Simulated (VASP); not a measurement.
Crystal: V.

```
V
1.0
     0.00000    2.73348    2.73348
     2.73348    0.00000    2.73348
     2.73348    2.73348    0.00000
V
2
Direct
  0.00000 0.00000 0.00000
  0.25000 0.25000 0.25000
```

This isn't the form of V at room conditions, which is bcc.

Base run:

```yaml
Program: VASP 6.6.1
Functional: PBE
Potentials_or_basis: VASP PAW PBE potentials, release 64 (V_sv)
Cutoff: 520 eV
k_mesh: 10 × 10 × 10
Occupations: fermi-dirac, width 0.08 eV
Spin: no spin polarisation
```

Its results: pressure -4.5 GPa.

The run is repeated on the same cell with these changes: spin from no spin polarisation to non-collinear spin, typed start, spin-orbit coupling; further incar settings from ALGO = Normal; EDIFF = 1e-06; NBANDS = 20 to ALGO = Normal; EDIFF = 1e-06; NBANDS = 38. What comes out?

Pressure 0.3 GPa; net moment 3.75 μB per cell.

Caveats: the cell stands under tension (at least some runs).

Wall time of the runs with 2 atoms in the input: PBE single point, 42 s; PBE single point with spin-orbit coupling, 24 min. They ran on one MPI rank of Intel Xeon 8259CL. Each time covers all that its run computed. The hosts were shared, so the times are rough.
